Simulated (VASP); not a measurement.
# Y (Fd-3m) in VASP: notebook

The runs below take Y through single point, with BLYP.

Program: VASP 6.6.1. These are calculated values, not measurements. Logs are shortened: lines on timing, memory, paths and dates and some standing lists are left out, and cuts for length are marked.

## Step 1: The cell of the first run

It takes space group Fd-3m (No. 227, cubic). The conventional cell has a = 7.782 Å, b = 7.782 Å, c = 7.782 Å, α = 90.00°, β = 90.00°, γ = 90.00°. Y (site symmetry -43m) has 4 Y at 3.37 Å within 4.4 Å.

This isn't the form of Y at room conditions, which is hcp.

## Step 2: Single point, BLYP (58.90 Å³/atom)

The input, INCAR:

```
SYSTEM = Y
AGGAC = 1.0
AGGAX = 1.0
ALDAC = 0.0
ALDAX = 1.0
ALGO = Normal
EDIFF = 1E-6
ENCUT = 520
GGA = B5
ISIF = 2
ISMEAR = -1
LASPH = .True.
LCHARG = .False.
LREAL = .False.
LWAVE = .False.
NBANDS = 18
NELM = 60
PREC = Accurate
SIGMA = 0.1
```

The input, KPOINTS:

```
k-points
0
Gamma
  8 8 8
  0 0 0
```

The input, POSCAR:

```
Y
1.0
    0.0000000000      3.8908044374      3.8908044374
    3.8908044374      0.0000000000      3.8908044374
    3.8908044374      3.8908044374      0.0000000000
Y
2
Direct
    0.1250000000      0.1250000000      0.1250000000
    0.8750000000      0.8750000000      0.8750000000
```

Potentials or basis: VASP PAW PBE potentials, release 64 (Y_sv).

Launch:

```sh
cat potpaw_PBE.64/Y_sv/POTCAR > POTCAR
mpirun -np 1 vasp_std > vasp.out
```

OUTCAR:

```text
SYSTEM = Y
   EDIFF = 1E-6
   ENCUT = 520
   GGA = B5
   ISIF = 2
   ISMEAR = -1
   LASPH = .True.
   LREAL = .False.
   NELM = 60
   PREC = Accurate

 ion  position               nearest neighbor table
   1  0.125  0.125  0.125-   2 3.37   2 3.37   2 3.37   2 3.37
   2  0.875  0.875  0.875-   1 3.37   1 3.37   1 3.37   1 3.37

  LATTYP: Found a face centered cubic cell.
 ALAT       =     7.7816088748

  Lattice vectors:

 A1 = (   0.0000000000,   3.8908044374,   3.8908044374)
 A2 = (   3.8908044374,   0.0000000000,   3.8908044374)
 A3 = (   3.8908044374,   3.8908044374,   0.0000000000)

Analysis of symmetry for initial positions (statically):
=====================================================================
 Subroutine PRICEL returns:
 Original cell was already a primitive cell.

 Routine SETGRP: Setting up the symmetry group for a
 face centered cubic supercell.

 Subroutine GETGRP returns: Found 48 space group operations
 (whereof 12 operations were pure point group operations)
 out of a pool of 48 trial point group operations.

The static configuration has the point symmetry D_3d.
 The point group associated with its full space group is O_h .

Analysis of symmetry for dynamics (positions and initial velocities):
=====================================================================
 Subroutine PRICEL returns:
 Original cell was already a primitive cell.

 Routine SETGRP: Setting up the symmetry group for a
 face centered cubic supercell.

 Subroutine GETGRP returns: Found 48 space group operations
 (whereof 12 operations were pure point group operations)
 out of a pool of 48 trial point group operations.

The dynamic configuration has the point symmetry D_3d.
 The point group associated with its full space group is O_h .

 Subroutine INISYM returns: Found 48 space group operations
 (whereof 12 operations are pure point group operations),
 and found     1 'primitive' translations

----------------------------------------------------------------------------------------

                                     Primitive cell

  volume of cell :     117.8008

  direct lattice vectors                    reciprocal lattice vectors
     0.000000000  3.890804437  3.890804437    -0.128508129  0.128508129  0.128508129
     3.890804437  0.000000000  3.890804437     0.128508129 -0.128508129  0.128508129
     3.890804437  3.890804437  0.000000000     0.128508129  0.128508129 -0.128508129

  length of vectors
     5.502428404  5.502428404  5.502428404     0.222582609  0.222582609  0.222582609

  position of ions in fractional coordinates (direct lattice)
     0.125000000  0.125000000  0.125000000
     0.875000000  0.875000000  0.875000000

[... 77 lines left out ...]
   LREAL  =      F    real-space projection
   EDIFFG = 0.1E-04   stopping-criterion for IOM
   NSW    =      0    number of steps for IOM
   IBRION =     -1    ionic relax: 0-MD 1-quasi-New 2-CG
   NFREE  =      0    steps in history (QN), initial steepest desc. (CG)
   ISIF   =      2    stress and relaxation
   ISYM   =      2    0-nonsym 1-usesym 2-fastsym
   POTIM  = 0.5000    time-step for ionic-motion
   TEBEG  =    0.0;   TEEND  =   0.0 temperature during run
   PSTRESS=    0.0 pullay stress
   NELECT =      22.0000    total number of electrons
   NUPDOWN=      -1.0000    fix difference up-down
   EMIN   =  10.00;   EMAX   =-10.00  energy-range for DOS
   EFERMI =   0.00;   METHOD = LEGACY
   ISMEAR =    -1;   SIGMA  =   0.10  broadening in eV -4-tet -1-fermi 0-gaus
   EFERMI_NEDOS =   21; number of points for ismear=-14 and -15
   IALGO  =     38    algorithm
   IMIX   =      4    mixing-type and parameters
     AMIX     =   0.40;   BMIX     =  1.00
     AMIX_MAG =   1.60;   BMIX_MAG =  1.00
  volume/ion in A,a.u.               =      58.90       397.48
  Fermi-wavevector in a.u.,A,eV,Ry     =   0.935764  1.768338 11.913999  0.875654
  Thomas-Fermi vector in A             =   2.062705
   LORBIT       =      0    0 simple, 1 ext, 2 COOP (PROOUT), +10 PAW based schemes
   GGA     = B5    functional components
   LHFCALC =     F    Hartree Fock is set to
   AEXX    =    0.0000 exact exchange contribution
   IVDW    =     0    specifies the selected vdW correction
   LEPSILON=     F    determine dielectric tensor
   LRPA    =     F    only Hartree local field effects (RPA)
 non-spin polarized calculation
  energy-cutoff  :      520.00
  volume of cell :      117.80
 maximum number of plane-waves:      3218
 NGX is ok and might be reduce to    42

 number of electron      22.0000001 magnetization

 Free energy of the ion-electron system (eV)
  ---------------------------------------------------
  ext. energy  EPLUGINS =         0.00000000
  ---------------------------------------------------
  free energy    TOTEN  =        -7.63484389 eV

  energy without entropy =       -7.39199264  energy(sigma->0) =       -7.51341827

 E-fermi :   0.8208     XC(G=0):  -6.5807

 val. band max:        0.8178636220   @ k =   0.5000   0.3750   0.1250
 cond. band min:       0.8435643510   @ k =   0.2500   0.0000   0.0000
 fundamental gap:      0.0257007290
 Fermi energy:         0.8207910875

 k-point     1 :       0.0000    0.0000    0.0000
  band No.  band energies     occupation
      1     -42.6517      2.00000
      2     -42.5614      2.00000
      3     -22.7890      2.00000
      4     -22.7890      2.00000
      5     -22.7890      2.00000
      6     -22.5239      2.00000
[... 481 lines left out ...]
      5     -22.7304      2.00000
      6     -22.5863      2.00000
[... 10 lines left out ...]
     17       2.8018      0.00000
     18       3.7304      0.00000

 [... further k-points ...]

------------------------ aborting loop because EDIFF is reached ----------------------------------------

  FORCE on cell =-STRESS in cart. coord.  units (eV):
  Direction    XX          YY          ZZ          XY          YZ          ZX
  --------------------------------------------------------------------------------------
  -------------------------------------------------------------------------------------
  Total       -0.2140124     -0.2140124     -0.2140124      0.0000000     -0.0000000     -0.0000000
  in kB       -2.9107254     -2.9107254     -2.9107254      0.0000000     -0.0000000     -0.0000000
  external PRESSURE =      -2.9107254 kB  Pullay stress =       0.0000000 kB

 VOLUME and BASIS-vectors are now :
 -----------------------------------------------------------------------------
  energy-cutoff  :      520.00
  volume of cell :      117.80
      direct lattice vectors                 reciprocal lattice vectors
     0.000000000  3.890804437  3.890804437    -0.128508129  0.128508129  0.128508129
     3.890804437  0.000000000  3.890804437     0.128508129 -0.128508129  0.128508129
     3.890804437  3.890804437  0.000000000     0.128508129  0.128508129 -0.128508129

 POSITION                                       TOTAL-FORCE (eV/Angst)
 -----------------------------------------------------------------------------------
      0.97270      0.97270      0.97270        -0.000000     -0.000000     -0.000000
      6.80891      6.80891      6.80891         0.000000      0.000000      0.000000
 -----------------------------------------------------------------------------------
    total drift:                                0.000000      0.000000      0.000000

  FREE ENERGIE OF THE ION-ELECTRON SYSTEM (eV)
  ---------------------------------------------------
  free  energy   TOTEN  =        -7.6348438906 eV

  energy  without entropy=       -7.3919926419  energy(sigma->0) =       -7.51341827
```

OSZICAR:

```text
N       E                     dE             d eps       ncg     rms          rms(c)
DAV:   1     0.953459193210E+02    0.95346E+02   -0.10570E+04  1052   0.105E+03
DAV:   2     0.171360233149E+01   -0.93632E+02   -0.92287E+02  1310   0.250E+02
DAV:   3    -0.750512944856E+01   -0.92187E+01   -0.88646E+01  1950   0.412E+01
DAV:   4    -0.792932254020E+01   -0.42419E+00   -0.41945E+00  1352   0.973E+00
DAV:   5    -0.794635170310E+01   -0.17029E-01   -0.17002E-01  1552   0.163E+00    0.166E+01
DAV:   6    -0.761233996242E+01    0.33401E+00   -0.82656E-01  1160   0.372E+00    0.987E+00
DAV:   7    -0.764406003758E+01   -0.31720E-01   -0.72792E-01  1508   0.341E+00    0.167E+00
DAV:   8    -0.763795238162E+01    0.61077E-02   -0.20958E-01  1138   0.207E+00    0.404E-01
DAV:   9    -0.763533280496E+01    0.26196E-02   -0.28458E-02  1152   0.745E-01    0.218E-01
DAV:  10    -0.763483915545E+01    0.49365E-03   -0.33296E-03  1538   0.320E-01    0.645E-02
DAV:  11    -0.763484363230E+01   -0.44769E-05   -0.16318E-04  1548   0.648E-02    0.559E-02
DAV:  12    -0.763484389062E+01   -0.25832E-06   -0.41330E-06  1372   0.102E-02
   1 F= -.76348439E+01 E0= -.75134183E+01  d E =-.242851E+00
```

Run time: 38 s. Hardware: 1 thread of Intel Xeon 6975P-C (Granite Rapids), shared host; peak memory 0.28 GiB.

What came out:

| Item | Value |
| --- | --- |
| Free energy | -7.6348 eV |
| Pressure | -0.3 GPa |
| Band gap on the k mesh | zero (bands 11 and 12 overlap by 0.83 eV) |

Levels at points of the mesh, in eV from the Fermi level:
```csv
k point,band 7,band 8,band 9,band 10,band 11,band 12,band 13,band 14,band 15,band 16
"(0.00, 0.00, 0.00)",-23.34,-23.34,-3.27,0.17,0.17,0.28,0.28,0.28,1.51,1.51
"(0.50, 0.00, 0.00)",-23.32,-23.32,-1.91,-0.38,0.17,0.17,0.18,0.37,0.37,2.09
"(0.50, 0.50, 0.00)",-23.29,-23.29,-0.78,-0.78,-0.42,-0.42,0.47,0.47,1.66,1.66
```

Caveat: the PAW data sets were made with another functional, which shifts forces and pressure a little.

## Step 3: Single point, BLYP (61.17 Å³/atom)

This run uses another cell than the first one, of 61.17 Å³/atom.

The input, INCAR:

```
AGGAC    = 1.0          
AGGAX    = 1.0          
ALDAC    = 0.0          
ALDAX    = 1.0          
ALGO     = Normal         # electronic algorithm
EDIFF    = 1E-7           # SCF threshold, eV
ENCUT    = 520            # plane-wave cutoff, eV
GGA      = B5             # functional
ISIF     = 2              # what is computed and relaxed
ISMEAR   = -1             # smearing method
LASPH    = T              # aspherical terms in the spheres
LCHARG   = T              # write CHGCAR
LELF     = T              # ELF
LREAL    = F              # projectors in reciprocal space
LVHAR    = T            
LWAVE    = F              # write WAVECAR
NBANDS   = 18             # bands
NELM     = 80             # most SCF steps
PREC     = Accurate       # precision mode
SIGMA    = 0.1            # smearing width, eV
```

The input, KPOINTS:

```
k-points
0
Gamma
  8 8 8
```

The input, POSCAR:

```
Y
1.0
    0.0000000000      3.9400603555      3.9400603555
    3.9400603555      0.0000000000      3.9400603555
    3.9400603555      3.9400603555      0.0000000000
Y
2
Direct
    0.1250000000      0.1250000000      0.1250000000
    0.8750000000      0.8750000000      0.8750000000
```

Potentials or basis: VASP PAW PBE potentials, release 64 (Y_sv).

Launch:

```sh
cat potpaw_PBE.64/Y_sv/POTCAR > POTCAR
mpirun -np 1 vasp_std > vasp.out
```

OUTCAR:

```text
EDIFF = 1E-7
   ENCUT = 520
   GGA = B5
   ISIF = 2
   ISMEAR = -1
   LASPH = T
   LREAL = F
   NELM = 80
   PREC = Accurate

 ion  position               nearest neighbor table
   1  0.125  0.125  0.125-   2 3.41   2 3.41   2 3.41   2 3.41
   2  0.875  0.875  0.875-   1 3.41   1 3.41   1 3.41   1 3.41

  LATTYP: Found a face centered cubic cell.
 ALAT       =     7.8801207110

  Lattice vectors:

 A1 = (   0.0000000000,   3.9400603555,   3.9400603555)
 A2 = (   3.9400603555,   0.0000000000,   3.9400603555)
 A3 = (   3.9400603555,   3.9400603555,   0.0000000000)

Analysis of symmetry for initial positions (statically):
=====================================================================
 Subroutine PRICEL returns:
 Original cell was already a primitive cell.

 Routine SETGRP: Setting up the symmetry group for a
 face centered cubic supercell.

 Subroutine GETGRP returns: Found 48 space group operations
 (whereof 12 operations were pure point group operations)
 out of a pool of 48 trial point group operations.
[... 161 lines left out ...]
  free energy    TOTEN  =        -7.62725114 eV

  energy without entropy =       -7.37454497  energy(sigma->0) =       -7.50089805

 E-fermi :   0.7213     XC(G=0):  -6.4580

 val. band max:        0.7163609547   @ k =  -0.3750   0.2500   0.0000
 cond. band min:       0.7587994478   @ k =   0.2500   0.0000   0.0000
 fundamental gap:      0.0424384931
 Fermi energy:         0.7212753870

 k-point     1 :       0.0000    0.0000    0.0000
  band No.  band energies     occupation
      1     -42.8057      2.00000
      2     -42.7282      2.00000
      3     -22.9281      2.00000
      4     -22.9281      2.00000
      5     -22.9281      2.00000
      6     -22.6909      2.00000
[... 481 lines left out ...]
      5     -22.8752      2.00000
      6     -22.7470      2.00000
[... 10 lines left out ...]
     17       2.6370      0.00000
     18       3.5259      0.00000

 [... further k-points ...]

------------------------ aborting loop because EDIFF is reached ----------------------------------------

  FORCE on cell =-STRESS in cart. coord.  units (eV):
  Direction    XX          YY          ZZ          XY          YZ          ZX
  --------------------------------------------------------------------------------------
  -------------------------------------------------------------------------------------
  Total       -0.2717822     -0.2717822     -0.2717822     -0.0000000     -0.0000000      0.0000000
  in kB       -3.5595331     -3.5595331     -3.5595331     -0.0000000     -0.0000000      0.0000000
  external PRESSURE =      -3.5595331 kB  Pullay stress =       0.0000000 kB

 VOLUME and BASIS-vectors are now :
 -----------------------------------------------------------------------------
  energy-cutoff  :      520.00
  volume of cell :      122.33
      direct lattice vectors                 reciprocal lattice vectors
     0.000000000  3.940060356  3.940060356    -0.126901609  0.126901609  0.126901609
     3.940060356  0.000000000  3.940060356     0.126901609 -0.126901609  0.126901609
     3.940060356  3.940060356  0.000000000     0.126901609  0.126901609 -0.126901609

 POSITION                                       TOTAL-FORCE (eV/Angst)
 -----------------------------------------------------------------------------------
      0.98502      0.98502      0.98502        -0.000000     -0.000000      0.000000
      6.89511      6.89511      6.89511         0.000000      0.000000     -0.000000
 -----------------------------------------------------------------------------------
    total drift:                                0.000000      0.000000      0.000000

  FREE ENERGIE OF THE ION-ELECTRON SYSTEM (eV)
  ---------------------------------------------------
  free  energy   TOTEN  =        -7.6272511400 eV

  energy  without entropy=       -7.3745449683  energy(sigma->0) =       -7.50089805
```

OSZICAR:

```text
N       E                     dE             d eps       ncg     rms          rms(c)
DAV:   1     0.917396495482E+02    0.91740E+02   -0.10763E+04  1068   0.105E+03
DAV:   2     0.926034736108E+00   -0.90814E+02   -0.89619E+02  1388   0.242E+02
DAV:   3    -0.759432896051E+01   -0.85204E+01   -0.82961E+01  1878   0.406E+01
[... 11 lines left out ...]
DAV:  15    -0.762725143853E+01    0.10165E-04   -0.17348E-05  1332   0.339E-02    0.141E-02
DAV:  16    -0.762725049310E+01    0.94543E-06   -0.80216E-06  1328   0.183E-02    0.538E-03
DAV:  17    -0.762725073193E+01   -0.23883E-06   -0.10061E-06  1478   0.404E-03    0.112E-02
DAV:  18    -0.762725106345E+01   -0.33152E-06   -0.10054E-06  1306   0.643E-03    0.128E-03
DAV:  19    -0.762725113997E+01   -0.76524E-07   -0.64094E-08   632   0.154E-03
   1 F= -.76272511E+01 E0= -.75008981E+01  d E =-.252706E+00
```

It took 62 s on 1 thread of Intel Xeon 6975P-C (Granite Rapids), shared host; peak memory 0.28 GiB.

Results:

- Free energy: -7.6273 eV
- Pressure: -0.4 GPa
- Band gap on the k mesh: zero (bands 11 and 12 overlap by 0.76 eV)

Caveat: the PAW data sets were made with another functional, which shifts forces and pressure a little.

## Step 4: Single point, BLYP (63.43 Å³/atom)

This run uses another cell than the first one, of 63.43 Å³/atom.

The input, INCAR:

```
SYSTEM = Y
  PREC = Accurate
  ENCUT = 520
  EDIFF = 1E-6
  ISMEAR = -1
  SIGMA = 0.1
  LREAL = .False.
  LASPH = .True.
  NELM = 80
  ALGO = Normal
  ISIF = 2
  LWAVE = .False.
  LCHARG = .False.
  GGA = B5
  ALDAX = 1.0
  AGGAX = 1.0
  AGGAC = 1.0
  ALDAC = 0.0
  NBANDS = 18
```

The input, KPOINTS:

```
regular mesh
0
Gamma
  8 8 8
  0 0 0
```

The input, POSCAR:

```
Y
1.0
    0.0000000000      3.9881146080      3.9881146080
    3.9881146080      0.0000000000      3.9881146080
    3.9881146080      3.9881146080      0.0000000000
Y
2
Direct
    0.1250000000      0.1250000000      0.1250000000
    0.8750000000      0.8750000000      0.8750000000
```

Launch:

```sh
cat potpaw_PBE.64/Y_sv/POTCAR > POTCAR
mpirun -np 1 vasp_std > vasp.out
```

It took 39 s on 1 thread of Intel Xeon 6975P-C (Granite Rapids), shared host; peak memory 0.28 GiB.

The run converged. Its results:

```yaml
Free_energy: -7.6148 eV
Pressure: -0.6 GPa
Band_gap_on_the_k_mesh: zero (bands 11 and 12 overlap by 0.70 eV)
```

Levels at points of the mesh, in eV from the Fermi level:
| k point | band 7 | band 8 | band 9 | band 10 | band 11 | band 12 | band 13 | band 14 | band 15 | band 16 |
| --- | --- | --- | --- | --- | --- | --- | --- | --- | --- | --- |
| (0.00, 0.00, 0.00) | -23.48 | -23.48 | -3.21 | 0.20 | 0.20 | 0.23 | 0.23 | 0.23 | 1.40 | 1.40 |
| (0.50, 0.00, 0.00) | -23.45 | -23.45 | -1.94 | -0.42 | 0.15 | 0.20 | 0.20 | 0.33 | 0.33 | 1.93 |
| (0.50, 0.50, 0.00) | -23.43 | -23.43 | -0.89 | -0.89 | -0.35 | -0.35 | 0.42 | 0.42 | 1.57 | 1.57 |

Caveat: the PAW data sets were made with another functional, which shifts forces and pressure a little.

## Step 5: The runs side by side

```csv
cell,gap on the mesh (eV),pressure (GPa)
"a = 5.502 Å, angles 60.0°, 2 atoms",none,-0.3
"a = 5.572 Å, angles 60.0°, 2 atoms",none,-0.4
"a = 5.640 Å, angles 60.0°, 2 atoms",none,-0.6
```

Alike in all rows: task single point; level BLYP; potentials or basis VASP PAW PBE potentials, release 64 (Y_sv); no spin polarisation; k mesh 8 × 8 × 8; cutoff (eV) 520; smearing fermi-dirac 0.1 eV.

Caveats: the PAW data sets were made with another functional, which shifts forces and pressure a little.

Absolute energies hang on the potentials; compare differences alone.

The gap in the log of VASP goes by the Fermi energy; the results here count the filled bands.